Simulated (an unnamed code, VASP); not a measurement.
Cr in VASP and in the unnamed code

INCAR

```
PREC = Accurate
ENCUT = 600
EDIFF = 1E-6
ISMEAR = 0
SIGMA = 0.1
LREAL = F
LASPH = T
NELM = 80
ALGO = Fast
ISIF = 3
LWAVE = F
LCHARG = F
GGA = PE
IBRION = 2
NSW = 100
EDIFFG = -0.01
KPAR = 4
```

Contents of KPOINTS:

```
Automatic mesh
0
Gamma
  24 24 24
```

POSCAR

```
Cr
1.0
    0.0000000000      1.9753299572      4.4024348906
    1.3862001501      0.0000000000      4.4024348906
    1.3862001501      1.9753299572      0.0000000000
Cr
2
Direct
    0.8687171243      0.8687171243      0.1312828757
    0.1312828757      0.1312828757      0.8687171243
```

Input for the unnamed code:

```yaml
crystal:
  lattice:
    - [0.0, 1.9753299572, 4.4024348906]
    - [1.3862001501, 0.0, 4.4024348906]
    - [1.3862001501, 1.9753299572, 0.0]
  atoms:
    - { symbol: Cr, position: [0.8687171243, 0.8687171243, 0.1312828757] }
    - { symbol: Cr, position: [0.1312828757, 0.1312828757, 0.8687171243] }
basis:
  ecutwfc: 420
kpoints:
  mp_grid: { grid: [24, 24, 24] }
hamiltonian:
  xc: pbe
scf:
  occupations: { method: gaussian, width: 0.1 }
output:
  forces: true
  stress: true
  eigenvalues: true
relax:
  adjacent_minimum: "off"
  f_tol: 0.01
  max_steps: 80
  cell: { stress_tol: 0.05 }
```

Alike in both runs: task relaxation of cell and atoms; functional PBE; k mesh 24 × 24 × 24; occupations gaussian, width 0.1 eV; no spin polarisation.

```csv
,VASP,unnamed code
version,VASP 6.6.1,unnamed code
potentials or method,"VASP PAW PBE potentials, release 64 (Cr_pv)","scalar-relativistic, plane waves, PAW"
plane-wave cutoff (eV),600,420
valence electrons in the cell,24,28
```

|  | VASP | unnamed code | unnamed code less VASP |
| --- | --- | --- | --- |
| gap on the k mesh at the Fermi level, each at its own relaxed structure (eV) | none | none | - |
| relaxed volume (Å³/atom) | 12.03 | 12.05 | +0.019 |
| relaxed length of the cell vector where the two differ most in proportion (Å) | 2.425 | 2.427 | +0.0017 |

A gap of «none» marks a metal or a gap that the smearing closes. VASP's potentials hold 24 valence electrons a cell and the unnamed code's 28, so a difference there can come from the potentials and not from the codes.
